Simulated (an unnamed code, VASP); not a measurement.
**Sn: VASP beside the unnamed code**

```
Sn
1.0
    -2.89775    2.89775    1.56117
     2.89775   -2.89775    1.56117
     2.89775    2.89775   -1.56117
Sn
2
Direct
  0.00000 0.00000 0.00000
  0.75000 0.25000 0.50000
```

Alike in both runs: functional LDA; k mesh 16 × 16 × 16; occupations fermi-dirac, width 0.15 eV; no spin polarisation.

The unnamed code relaxed the structure, and its values are those at the end. VASP's run is a single point on that final structure, the one shown.

|  | VASP | unnamed code |
| --- | --- | --- |
| version | VASP 6.6.1 | unnamed code |
| potentials or method | VASP PAW LDA potentials, release 64 (Sn_d), cutoff 520 eV | scalar-relativistic, plane waves, PAW |
| valence electrons in the cell | 28 | 28 |

```csv
,VASP,unnamed code,unnamed code less VASP
gap on the k mesh at the Fermi level (eV),none,none,-
pressure (GPa),0.0,0.0,-0.03
```

LDA's correlation is that of Perdew and Zunger in VASP and of Perdew and Wang (1992) in the unnamed code. A gap of «none» marks a metal or a gap that the smearing closes.

Run times:

|  | VASP | unnamed code |
| --- | --- | --- |
| wall time | not given | 19 s |
| run on | 1 core | 4 threads |
| processor | Intel Xeon 6975P-C | Arm Neoverse V2 |
| launch command | `mpirun -np 1 vasp_std > vasp.out` | `dft run input.yaml --threads 4 --pin off --max-ram 10240MiB --backend cpu --events-out ev --progress --plain --runs-dir out` |

Each time is that of a single run on a shared host, so it is rough. The unnamed code's time covers its whole relaxation, of 5 steps. The unnamed code was a development build.
